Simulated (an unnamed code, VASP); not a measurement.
# Two plane-wave programs on Ti2O

Contents of POSCAR:

```
Ti2O
1.0
    2.9193980238      0.0000000000      0.0000000000
   -1.4596990119      2.5282728524      0.0000000000
    0.0000000000      0.0000000000      4.7130000000
Ti O
2 1
Direct
    0.6666666667      0.3333333333      0.2787400000
    0.3333333333      0.6666666667      0.7212600000
    0.0000000000      0.0000000000      0.0000000000
```

INCAR.step1

```
  PREC = Accurate
  ENCUT = 1480
  ISMEAR = 0
  SIGMA = 0.1
  LREAL = F
  LASPH = T
  NELM = 120
  NBANDS = 22
  GGA = PE
  ALGO = Normal
  EDIFF = 1E-5
  LWAVE = T
  LCHARG = F
  GGA_COMPAT = F
```

Contents of INCAR.step2:

```
  PREC = Accurate
  ENCUT = 1480
  EDIFF = 1E-6
  ISMEAR = 0
  SIGMA = 0.1
  LREAL = F
  LASPH = T
  NELM = 120
  ALGO = Normal
  ISIF = 2
  LWAVE = F
  LCHARG = F
  METAGGA = R2SCAN
  LMIXTAU = T
  NBANDS = 22
  ISTART = 1
  GGA_COMPAT = F
```

The input KPOINTS:

```
regular mesh
0
Gamma
  6 6 2
```

Input for the unnamed code:

```yaml
crystal:
  lattice:
    - [2.9193980238, 0.0, 0.0]
    - [-1.4596990119, 2.5282728524, 0.0]
    - [0.0, 0.0, 4.713]
  atoms:
    - { symbol: Ti, position: [0.6666666667, 0.3333333333, 0.27874] }
    - { symbol: Ti, position: [0.3333333333, 0.6666666667, 0.72126] }
    - { symbol: O, position: [0.0, 0.0, 0.0] }
basis:
  ecutwfc: 500
kpoints:
  mp_grid: { grid: [6, 6, 2] }
hamiltonian:
  xc: r2scan
scf:
  occupations: { method: gaussian, width: 0.1 }
output:
  forces: true
  stress: true
  eigenvalues: true
```

Alike in both runs: task single point; functional r2SCAN; k mesh 6 × 6 × 2; occupations gaussian, width 0.1 eV; no spin polarisation.

```csv
,VASP,unnamed code
version,VASP 6.6.1,unnamed code
potentials or method,"VASP PAW PBE potentials, release 64 (Ti_sv, O_h)","scalar-relativistic, plane waves, PAW"
plane-wave cutoff (eV),1480,500
valence electrons in the cell,30,30
```

|  | VASP | unnamed code | unnamed code less VASP |
| --- | --- | --- | --- |
| gap on the k mesh at the Fermi level (eV) | none | none | - |
| pressure (GPa) | 9.8 | 8.7 | -1.16 |
| traceless stress, the component that is largest in VASP (GPa) | 5.85 | 5.78 | -0.077 |
| rms of the force components (eV/Å) | 0.469 | 0.489 | +0.0200 |

VASP's potentials were made for PBE, not for r2SCAN. Atom by atom the forces differ by 0.020 eV/Å (rms over components). A gap of «none» marks a metal or a gap that the smearing closes.

The k mesh is coarse, so the values compare programs but aren't converged.

Time and hardware:

|  | unnamed code | VASP |
| --- | --- | --- |
| wall time | 5.2 s | not given |
| run on | 1 thread | 1 core |
| processor | Intel Xeon at 2.5 GHz (Skylake/Cascade Lake) | AMD EPYC 7R43 (Zen 3) |
| launch command | `dft run input.yaml --threads 1 --pin off --max-ram 2560MiB --backend cpu --events-out ev --progress --plain --runs-dir out` | `mpirun -np 1 vasp_std > vasp.out` |

Each time is that of a single run on a host shared with other jobs, which can slow it. A run may also have computed things that aren't shown. The unnamed code was a development build.
